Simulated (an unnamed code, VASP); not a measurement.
## Two plane-wave programs on SbTe2O

```
Sb Te O
1.0
     4.03060    0.00000    0.00000
    -2.01530    3.49060    0.00000
     0.00000    0.00000    6.88747
Sb Te O
1 2 1
Direct
  0.66667 0.33333 0.50000
  0.00000 0.00000 0.21110
  0.00000 0.00000 0.78890
  0.33333 0.66667 0.00000
```

Change from the starting cell: species swapped into the BiPt2Pb type (P-6m2, No. 187).

Alike in both runs: task relaxation of cell and atoms; functional PBE; k mesh 12 × 12 × 8; occupations gaussian, width 0.1 eV; no spin polarisation.

|  | VASP | unnamed code |
| --- | --- | --- |
| version | VASP 6.6.1 | unnamed code |
| potentials or method | VASP PAW PBE potentials, release 64 (Sb, Te, O) | scalar-relativistic, plane waves, PAW |
| plane-wave cutoff (eV) | 600 | 420 |
| valence electrons in the cell | 23 | 53 |

The unnamed code gave:

| Item | Value |
| --- | --- |
| gap on the k mesh at the Fermi level, each at its own relaxed structure (eV) | none |
| relaxed volume (Å³/atom) | 24.25 |
| relaxed length of the cell vector where the two differ most in proportion (Å) | 4.028 |

Problem. Which values does VASP return?

Solution. gap on the k mesh at the Fermi level, each at its own relaxed structure (eV): none; relaxed volume (Å³/atom): 24.18; relaxed length of the cell vector where the two differ most in proportion (Å): 4.022.

A gap of «none» marks a metal or a gap that the smearing closes. VASP's potentials hold 23 valence electrons a cell and the unnamed code's 53, so a difference there can come from the potentials and not from the codes.

Spin-orbit coupling is off throughout.

Run times:

|  | VASP | unnamed code |
| --- | --- | --- |
| wall time | not given | 48 s |
| run on | 1 core | 1 thread |
| processor | Intel Xeon Platinum 8488C (Sapphire Rapids) | AMD EPYC 9R45 (Zen 5) |
| launch command | `mpirun -np 1 vasp_std > vasp.out` | `dft run input.yaml --threads 1 --pin off --max-ram 2560MiB --backend cpu --events-out ev --progress --plain --runs-dir out` |

Each run was timed once on a shared host, so it is rough. The unnamed code's time covers its whole relaxation, of 4 steps. The unnamed code was a development build.
